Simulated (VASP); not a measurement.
# BAs2 (Fm-3m) in VASP: single point with PBE

Aim: the single point of BAs2 with PBE.

Program: VASP 6.6.1. These are calculated values, not measurements. Logs are shortened: lines on timing, memory, paths and dates and some standing lists are left out, and cuts for length are marked.

**1. The cell of the first run**

The structure is cubic, space group Fm-3m (No. 225). Conventional cell: a = 5.791 Å, b = 5.791 Å, c = 5.791 Å, α = 90.00°, β = 90.00°, γ = 90.00°. B (site symmetry m-3m) has 8 As at 2.51 Å within 3.3 Å. Within 3.3 Å of As (site symmetry -43m) lie 4 B at 2.51 Å and 6 As at 2.90 Å.

**2. Single point, PBE**

POSCAR

```
BAs2
1.0
    0.0000000000      2.8955338310      2.8955338310
    2.8955338310      0.0000000000      2.8955338310
    2.8955338310      2.8955338310      0.0000000000
B As
1 2
Direct
    0.0000000000      0.0000000000      0.0000000000
    0.2500000000      0.2500000000      0.2500000000
    0.7500000000      0.7500000000      0.7500000000
```

INCAR.step1

```
SYSTEM = BAs2
PREC = Accurate
ENCUT = 420
EDIFF = 1E-6
ISMEAR = 0
SIGMA = 0.1
LREAL = .FALSE.
LASPH = .TRUE.
NELM = 120
ALGO = Normal
ISIF = 2
LWAVE = .FALSE.
LCHARG = .TRUE.
GGA = PE
NBANDS = 14
GGA_COMPAT = .FALSE.
NEDOS = 2001
LORBIT = 11
```

KPOINTS.step1

```
regular mesh
0
G
  14 14 14
  0 0 0
```

INCAR.step2

```
SYSTEM = BAs2
PREC = Accurate
ENCUT = 420
EDIFF = 1E-6
ISMEAR = -5
SIGMA = 0.1
LREAL = .FALSE.
LASPH = .TRUE.
NELM = 120
ALGO = Normal
ISIF = 2
LWAVE = .FALSE.
LCHARG = .FALSE.
GGA = PE
LORBIT = 11
NBANDS = 14
NEDOS = 2001
ICHARG = 11
GGA_COMPAT = .FALSE.
```

KPOINTS.step2

```
regular mesh
0
G
  21 21 21
  0 0 0
```

Potentials or basis: VASP PAW PBE potentials, release 64 (B, As).

Started as:

```
> cat potpaw_PBE.64/B/POTCAR potpaw_PBE.64/As/POTCAR > POTCAR
> cp INCAR.step1 INCAR
> cp KPOINTS.step1 KPOINTS
> mpirun -np 1 vasp_std > vasp.out
> cp INCAR.step2 INCAR
> cp KPOINTS.step2 KPOINTS
> mpirun -np 1 vasp_std > vasp.out
```

OUTCAR:

```text
SYSTEM = BAs2
   PREC = Accurate
   ENCUT = 420
   EDIFF = 1E-6
   ISMEAR = -5
   LREAL = .FALSE.
   LASPH = .TRUE.
   NELM = 120
   ISIF = 2
   GGA = PE
   LORBIT = 11
   ICHARG = 11

 ion  position               nearest neighbor table
   1  0.000  0.000  0.000-   3 2.51   3 2.51   3 2.51   2 2.51   3 2.51   2 2.51   2 2.51   2 2.51

   2  0.250  0.250  0.250-   1 2.51   1 2.51   1 2.51   1 2.51   3 2.90   3 2.90   3 2.90   3 2.90
                             3 2.90   3 2.90
   3  0.750  0.750  0.750-   1 2.51   1 2.51   1 2.51   1 2.51   2 2.90   2 2.90   2 2.90   2 2.90
                             2 2.90   2 2.90

  LATTYP: Found a face centered cubic cell.
 ALAT       =     5.7910676620

  Lattice vectors:

 A1 = (   0.0000000000,   2.8955338310,   2.8955338310)
 A2 = (   2.8955338310,   0.0000000000,   2.8955338310)
 A3 = (   2.8955338310,   2.8955338310,   0.0000000000)

Analysis of symmetry for initial positions (statically):
=====================================================================
 Subroutine PRICEL returns:
 Original cell was already a primitive cell.

 Routine SETGRP: Setting up the symmetry group for a
 face centered cubic supercell.

 Subroutine GETGRP returns: Found 48 space group operations
 (whereof 48 operations were pure point group operations)
 out of a pool of 48 trial point group operations.

The static configuration has the point symmetry O_h .

Analysis of symmetry for dynamics (positions and initial velocities):
=====================================================================
 Subroutine PRICEL returns:
 Original cell was already a primitive cell.

 Routine SETGRP: Setting up the symmetry group for a
 face centered cubic supercell.

 Subroutine GETGRP returns: Found 48 space group operations
 (whereof 48 operations were pure point group operations)
 out of a pool of 48 trial point group operations.

The dynamic configuration has the point symmetry O_h .

 Subroutine INISYM returns: Found 48 space group operations
 (whereof 48 operations are pure point group operations),
 and found     1 'primitive' translations

----------------------------------------------------------------------------------------

                                     Primitive cell

  volume of cell :      48.5530

  direct lattice vectors                    reciprocal lattice vectors
     0.000000000  2.895533831  2.895533831    -0.172679730  0.172679730  0.172679730
     2.895533831  0.000000000  2.895533831     0.172679730 -0.172679730  0.172679730
     2.895533831  2.895533831  0.000000000     0.172679730  0.172679730 -0.172679730

  length of vectors
     4.094903214  4.094903214  4.094903214     0.299090066  0.299090066  0.299090066

  position of ions in fractional coordinates (direct lattice)
     0.000000000  0.000000000  0.000000000
     0.250000000  0.250000000  0.250000000
     0.750000000  0.750000000  0.750000000

  ion indices of the primitive-cell ions
   primitive index   ion index
                 1           1
                 2           2
                 3           3

----------------------------------------------------------------------------------------

 KPOINTS: regular mesh

Automatic generation of k-mesh.
 Grid dimensions read from file:
 generate k-points for:   21   21   21

 Generating k-lattice:

  Cartesian coordinates                     Fractional coordinates (reciprocal lattice)
    -0.008222844  0.008222844  0.008222844     0.047619048  0.000000000  0.000000000
     0.008222844 -0.008222844  0.008222844     0.000000000  0.047619048  0.000000000
     0.008222844  0.008222844 -0.008222844     0.000000000  0.000000000  0.047619048

  Length of vectors
     0.014242384  0.014242384  0.014242384

  Shift w.r.t. Gamma in fractional coordinates (k-lattice)
     0.000000000  0.000000000  0.000000000

 TETIRR: Found   1276 inequivalent tetrahedra from    55566

 Subroutine IBZKPT returns following result:
 ===========================================

 Found    286 irreducible k-points:

 Following reciprocal coordinates:
            Coordinates               Weight
  0.000000  0.000000  0.000000      1.000000
  0.047619  0.000000  0.000000      8.000000
  0.095238  0.000000  0.000000      8.000000
  0.142857  0.000000  0.000000      8.000000
  0.190476  0.000000  0.000000      8.000000
  0.238095  0.000000  0.000000      8.000000
[... 16 lines left out ...]
 -0.428571  0.047619  0.000000     24.000000
 -0.380952  0.047619  0.000000     24.000000
 [... further k-points ...]
   k-points           NKPTS =    286   k-points in BZ     NKDIM =    286   number of bands    NBANDS=     14
   number of dos      NEDOS =   2001   number of ions     NIONS =      3
   total plane-waves  NPLWV =  21952
   dimension x,y,z NGX =    28 NGY =   28 NGZ =   28
   dimension x,y,z NGXF=    56 NGYF=   56 NGZF=   56
   ions per type =               1   2
   NGX,Y,Z   is equivalent  to a cutoff of  11.37, 11.37, 11.37 a.u.
   NGXF,Y,Z  is equivalent  to a cutoff of  22.74, 22.74, 22.74 a.u.
 SYSTEM =  BAs2
   PREC   = accura    normal or accurate (medium, high low for compatibility)
   ISTART =      0    job   : 0-new  1-cont  2-samecut
   ICHARG =     11    charge: 1-file 2-atom 10-const
   ISPIN  =      1    spin polarized calculation?
   LNONCOLLINEAR =      F non collinear calculations
   LSORBIT =      F    spin-orbit coupling
   LASPH  =      T    aspherical Exc in radial PAW
   ENCUT  =  420.0 eV  30.87 Ry    5.56 a.u.   6.84  6.84  6.84*2*pi/ulx,y,z
   NELM   =    120;   NELMIN=  2; NELMDL=  0     # of ELM steps
   EDIFF  = 0.1E-05   stopping-criterion for ELM
   LREAL  =      F    real-space projection
   EDIFFG = 0.1E-04   stopping-criterion for IOM
   NSW    =      0    number of steps for IOM
   IBRION =     -1    ionic relax: 0-MD 1-quasi-New 2-CG
   NFREE  =      0    steps in history (QN), initial steepest desc. (CG)
   ISIF   =      2    stress and relaxation
   ISYM   =      2    0-nonsym 1-usesym 2-fastsym
   POTIM  = 0.5000    time-step for ionic-motion
   TEBEG  =    0.0;   TEEND  =   0.0 temperature during run
   PSTRESS=    0.0 pullay stress
   NELECT =      13.0000    total number of electrons
   NUPDOWN=      -1.0000    fix difference up-down
   EMIN   =  10.00;   EMAX   =-10.00  energy-range for DOS
   EFERMI =   0.00;   METHOD = LEGACY
   ISMEAR =    -5;   SIGMA  =   0.10  broadening in eV -4-tet -1-fermi 0-gaus
   EFERMI_NEDOS =   21; number of points for ismear=-14 and -15
   IALGO  =     38    algorithm
   IMIX   =      4    mixing-type and parameters
     AMIX     =   0.40;   BMIX     =  1.00
     AMIX_MAG =   1.60;   BMIX_MAG =  1.00
  volume/ion in A,a.u.               =      16.18       109.22
  Fermi-wavevector in a.u.,A,eV,Ry     =   1.055158  1.993959 15.148147  1.113357
  Thomas-Fermi vector in A             =   2.190345
   LORBIT       =     11    0 simple, 1 ext, 2 COOP (PROOUT), +10 PAW based schemes
   GGA     = PE    functional components
   LHFCALC =     F    Hartree Fock is set to
   AEXX    =    0.0000 exact exchange contribution
   IVDW    =     0    specifies the selected vdW correction
   LEPSILON=     F    determine dielectric tensor
   LRPA    =     F    only Hartree local field effects (RPA)
 non-spin polarized calculation
 Fermi weights with tetrahedron method with Bloechl corrections
  energy-cutoff  :      420.00
  volume of cell :       48.55
 maximum number of plane-waves:       966

 number of electron      13.0000003 magnetization

 Free energy of the ion-electron system (eV)
  ---------------------------------------------------
  ext. energy  EPLUGINS =         0.00000000
  ---------------------------------------------------
  free energy    TOTEN  =       -12.91885551 eV

  energy without entropy =      -12.91885551  energy(sigma->0) =      -12.91885551

 E-fermi :   6.2461     XC(G=0): -10.5820

 val. band max:        6.2821092312   @ k =   0.1905   0.1429   0.0476
 cond. band min:       6.1677919363   @ k =  -0.3333   0.4762   0.1429
 fundamental gap:     -0.1143172949
 Fermi energy:         6.2461261947

 k-point     1 :       0.0000    0.0000    0.0000
  band No.  band energies     occupation
      1      -9.0591      2.00000
      2      -0.8664      2.00000
      3       3.4354      2.00000
      4       3.4354      2.00000
      5       3.4354      2.00000
      6       4.6910      2.00000
      7       4.6910      2.00000
      8       4.6910      2.00000
      9       4.9526      2.00000
     10       9.4039      0.00000
     11       9.4039      0.00000
     12       9.4039      0.00000
     13      12.6894      0.00000
     14      12.6894      0.00000

 k-point     2 :       0.0476    0.0000    0.0000
  band No.  band energies     occupation
      1      -9.0323      2.00000
      2      -0.9590      2.00000
      3       3.2535      2.00000
      4       3.3834      2.00000
      5       3.3834      2.00000
      6       4.4352      2.00000
      7       4.7440      2.00000
      8       4.7440      2.00000
      9       5.5185      2.02693
     10       9.3287      0.00000
     11       9.3287      0.00000
     12       9.3624      0.00000
     13      12.8686      0.00000
     14      12.8686      0.00000

 k-point     3 :       0.0952    0.0000    0.0000
  band No.  band energies     occupation
      1      -8.9518      2.00000
      2      -1.2287      2.00000
      3       2.8437      2.00000
      4       3.2563      2.00000
      5       3.2563      2.00000
      6       4.3901      2.00000
      7       4.8655      2.00000
      8       4.8655      2.00000
      9       6.3362      0.64807
     10       9.1659      0.00000
     11       9.1659      0.00000
     12       9.2721      0.00000
     13      13.3511      0.00000
     14      13.3511      0.00000

 k-point     4 :       0.1429    0.0000    0.0000
  band No.  band energies     occupation
      1      -8.8180      2.00000
      2      -1.6503      2.00000
      3       2.4252      2.00000
      4       3.1024      2.00000
      5       3.1024      2.00000
      6       4.4828      2.00000
      7       4.9851      2.00000
      8       4.9851      2.00000
      9       7.1825      0.00000
     10       9.0319      0.00000
     11       9.0319      0.00000
     12       9.2284      0.00000
     13      14.0394      0.00000
     14      14.0394      0.00000

 k-point     5 :       0.1905    0.0000    0.0000
  band No.  band energies     occupation
      1      -8.6311      2.00000
      2      -2.1846      2.00000
      3       2.0773      2.00000
      4       2.9523      2.00000
      5       2.9523      2.00000
      6       4.6152      2.00000
      7       5.0464      2.00000
      8       5.0464      2.00000
      9       7.9018      0.00000
     10       9.0154      0.00000
     11       9.0154      0.00000
[... 276 lines left out ...]
 k-point    22 :      -0.4762    0.0476    0.0000
  band No.  band energies     occupation
      1      -6.3579      2.00000
      2      -5.9253      2.00000
      3       0.9509      2.00000
      4       2.4460      2.00000
      5       2.6953      2.00000
      6       4.1269      2.00000
      7       4.6426      2.00000
      8       5.4292      2.02079
      9      10.1237      0.00000
     10      10.8685      0.00000
     11      10.9913      0.00000
     12      11.2742      0.00000
     13      15.2867      0.00000
     14      15.6686      0.00000

 k-point    23 :      -0.4286    0.0476    0.0000
  band No.  band energies     occupation
      1      -6.7635      2.00000
      2      -5.4651      2.00000
      3       0.9608      2.00000
      4       2.5535      2.00000
      5       2.6370      2.00000
      6       4.2001      2.00000
      7       4.5741      2.00000
      8       5.4861      2.07855
      9       9.8332      0.00000
     10      10.5522      0.00000
     11      11.0102      0.00000
     12      11.4841      0.00000
     13      15.1878      0.00000
     14      16.0342      0.00000

 k-point    24 :      -0.3810    0.0476    0.0000
  band No.  band energies     occupation
      1      -7.2072      2.00000
      2      -4.8864      2.00000
      3       1.0065      2.00000
      4       2.6115      2.00000
      5       2.6800      2.00000
      6       4.2864      2.00000
      7       4.5510      2.00000
      8       5.5650      2.11532
      9       9.3664      0.00000
     10      10.1097      0.00000
     11      10.8287      0.00000
     12      11.6662      0.00000
     13      15.0435      0.00000
     14      16.2510      0.00000

 [... further k-points ...]

------------------------ aborting loop because EDIFF is reached ----------------------------------------

  FORCE on cell =-STRESS in cart. coord.  units (eV):
  Direction    XX          YY          ZZ          XY          YZ          ZX
  --------------------------------------------------------------------------------------
  -------------------------------------------------------------------------------------
  Total        0.0938626      0.0938626      0.0938626      0.0000000      0.0000000      0.0000000
  in kB        3.0973274      3.0973274      3.0973274      0.0000000      0.0000000      0.0000000
  external PRESSURE =       3.0973274 kB  Pullay stress =       0.0000000 kB

 VOLUME and BASIS-vectors are now :
 -----------------------------------------------------------------------------
  energy-cutoff  :      420.00
  volume of cell :       48.55
      direct lattice vectors                 reciprocal lattice vectors
     0.000000000  2.895533831  2.895533831    -0.172679730  0.172679730  0.172679730
     2.895533831  0.000000000  2.895533831     0.172679730 -0.172679730  0.172679730
     2.895533831  2.895533831  0.000000000     0.172679730  0.172679730 -0.172679730

 POSITION                                       TOTAL-FORCE (eV/Angst)
 -----------------------------------------------------------------------------------
      0.00000      0.00000      0.00000        -0.000000      0.000000     -0.000000
      1.44777      1.44777      1.44777         0.000000      0.000000      0.000000
      4.34330      4.34330      4.34330        -0.000000     -0.000000     -0.000000
 -----------------------------------------------------------------------------------
    total drift:                                0.000000     -0.000000     -0.000000

  FREE ENERGIE OF THE ION-ELECTRON SYSTEM (eV)
  ---------------------------------------------------
  free  energy   TOTEN  =       -12.9188555054 eV

  energy  without entropy=      -12.9188555054  energy(sigma->0) =      -12.91885551

 total charge

# of ion       s       p       d       tot
------------------------------------------
    1        0.746   0.760   0.000   1.506
    2        1.342   1.245   0.065   2.652
    3        1.342   1.245   0.065   2.652
--------------------------------------------------
tot          3.430   3.250   0.130   6.810
```

It took 2.4 min on 1 thread of Intel Xeon 8481C, shared host; peak memory 0.25 GiB.

What came out:

| Property | Result |
| --- | --- |
| Valence electrons inside the program's atomic spheres | B 1.51; As 2.65 |

Levels at points of the mesh, in eV from the Fermi level:
| k point | band 2 | band 3 | band 4 | band 5 | band 6 | band 7 | band 8 | band 9 | band 10 | band 11 |
| --- | --- | --- | --- | --- | --- | --- | --- | --- | --- | --- |
| (0.00, 0.00, 0.00) | -7.11 | -2.81 | -2.81 | -2.81 | -1.56 | -1.56 | -1.56 | -1.29 | 3.16 | 3.16 |

Caveat: an odd number of electrons without spin polarisation forces a metal; a magnetic or distorted state may lie lower.
